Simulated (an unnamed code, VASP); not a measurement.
# One calculation of Sr2ReIrO6, two programs

```
CELL_PARAMETERS angstrom
0.00000 5.62633 0.00000
5.62633 0.00000 0.00000
2.81317 2.81317 -4.01687
ATOMIC_POSITIONS crystal
Re 0.50000 0.50000 0.00000
Ir 0.00000 0.00000 0.00000
O 0.20083 0.31262 0.00000
O 0.31262 0.79917 0.00000
O 0.79917 0.68738 0.00000
O 0.68738 0.20083 0.00000
O 0.25780 0.25780 0.48441
O 0.74220 0.74220 0.51559
Sr 0.75000 0.25000 0.50000
Sr 0.25000 0.75000 0.50000
```

Alike in both runs: functional r2SCAN; k mesh 5 × 5 × 5; occupations fermi-dirac, width 0.1145 eV; no spin polarisation.

The unnamed code relaxed the structure, and its values are those at the end. VASP's run is a single point on that final structure, the one shown.

```csv
,VASP,unnamed code
version,VASP 6.6.1,unnamed code
potentials or method,"VASP PAW PBE potentials, release 64 (Re_sv_GW, Ir_sv_GW, O, Sr_sv)",PAW plane waves
plane-wave cutoff (eV),770,500
valence electrons in the cell,88,88
```

```csv
,VASP,unnamed code,unnamed code less VASP
pressure (GPa),-4.7,-5.0,-0.26
rms of the force components (eV/Å),0.016,0.003,-0.0126
```

VASP's potentials were made for PBE, not for r2SCAN. The functional is the same, so the differences come from potentials, cutoffs and numerics. The unnamed code's warnings: stress scf threshold loose.

Neither program's run includes spin-orbit coupling.

How long it took:

|  | unnamed code | VASP |
| --- | --- | --- |
| wall time | 61 s | not given |
| run on | 2 threads | 1 core |
| processor | Arm Neoverse V2 | Intel Xeon 6975P-C (Granite Rapids) |
| launch command | `dft run input.yaml --threads 2 --pin off --max-ram 3584MiB --backend cpu --events-out ev --progress --plain --runs-dir out` | `mpirun -np 1 vasp_std > vasp.out` |

Each run was timed once on a host shared with other jobs, which can slow it. The unnamed code's time covers its whole relaxation, of 5 steps. The unnamed code was a development build. These times show the scale of the cost.
